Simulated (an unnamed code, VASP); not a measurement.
Ge: VASP beside the unnamed code

POSCAR

```
Ge
1.0
    1.4806126604     -2.5817161620      0.0000000000
    1.4806126604      2.5817161620      0.0000000000
    0.0000000000      0.0000000000      4.7275957900
Ge
2
Direct
    0.6665533700      0.3334466300      0.2500000000
    0.3334466300      0.6665533700      0.7500000000
```

INCAR.step1

```
SYSTEM = Ge
PREC = Accurate
ENCUT = 520
ISMEAR = 0
SIGMA = 0.15
LREAL = .False.
LASPH = .True.
NELM = 80
NBANDS = 21
GGA = PE
ALGO = Normal
EDIFF = 1E-4
LWAVE = .True.
LCHARG = .False.
```

File INCAR.step2:

```
SYSTEM = Ge
PREC = Accurate
ENCUT = 520
EDIFF = 1E-7
ISMEAR = 0
SIGMA = 0.15
LREAL = .False.
LASPH = .True.
NELM = 80
ALGO = Normal
ISIF = 2
LWAVE = .False.
LCHARG = .True.
METAGGA = R2SCAN
LMIXTAU = .True.
LELF = .True.
LVHAR = .True.
NBANDS = 21
ISTART = 1
```

Contents of KPOINTS:

```
regular mesh
0
Gamma
  18 18 10
  0 0 0
```

Input for the unnamed code:

```yaml
crystal:
  lattice:
    - [1.4806126604, -2.581716162, 0.0]
    - [1.4806126604, 2.581716162, 0.0]
    - [0.0, 0.0, 4.72759579]
  atoms:
    - { symbol: Ge, position: [0.66655337, 0.33344663, 0.25] }
    - { symbol: Ge, position: [0.33344663, 0.66655337, 0.75] }
basis:
  ecutwfc: 500
kpoints:
  mp_grid: { grid: [18, 18, 10] }
hamiltonian:
  xc: r2scan
scf:
  occupations: { method: gaussian, width: 0.15 }
output:
  forces: true
  stress: true
  eigenvalues: true
```

Change from the starting cell: strain -0.0050 x Voigt [1, 1, 0, 0, 0, 0], atoms carried along.

Alike in both runs: task single point; functional r2SCAN; k mesh 18 × 18 × 10; occupations gaussian, width 0.15 eV; no spin polarisation.

|  | VASP | unnamed code |
| --- | --- | --- |
| version | VASP 6.6.1 | unnamed code |
| potentials or method | VASP PAW PBE potentials, release 64 (Ge_d) | scalar-relativistic, plane waves, PAW |
| plane-wave cutoff (eV) | 520 | 500 |
| valence electrons in the cell | 28 | 28 |

VASP gave:

```
gap on the k mesh at the Fermi level (eV)                     : none
pressure (GPa)                                                : 2.5
traceless stress, the component that is largest in VASP (GPa) : 0.24
```

Q: What did the unnamed code give for the same quantities?

A: gap on the k mesh at the Fermi level (eV): none; pressure (GPa): 2.7; traceless stress, the component that is largest in VASP (GPa): 0.22.

VASP's potentials were made for PBE, not for r2SCAN. A gap of «none» marks a metal or a gap that the smearing closes.

Cost of the runs:

|  | VASP | unnamed code |
| --- | --- | --- |
| wall time | not given | 58 s |
| run on | 1 core | 1 thread |
| processor | Intel Xeon 6975P-C | Intel Xeon at 2.5 GHz (Skylake/Cascade Lake) |
| launch command | `mpirun -np 1 vasp_std > vasp.out` | `dft run input.yaml --threads 1 --pin off --max-ram 2560MiB --backend cpu --events-out ev --progress --plain --runs-dir out` |

Each time is that of a single run on a shared host, so it is rough. A time includes anything else that the run computed. The unnamed code was a development build.
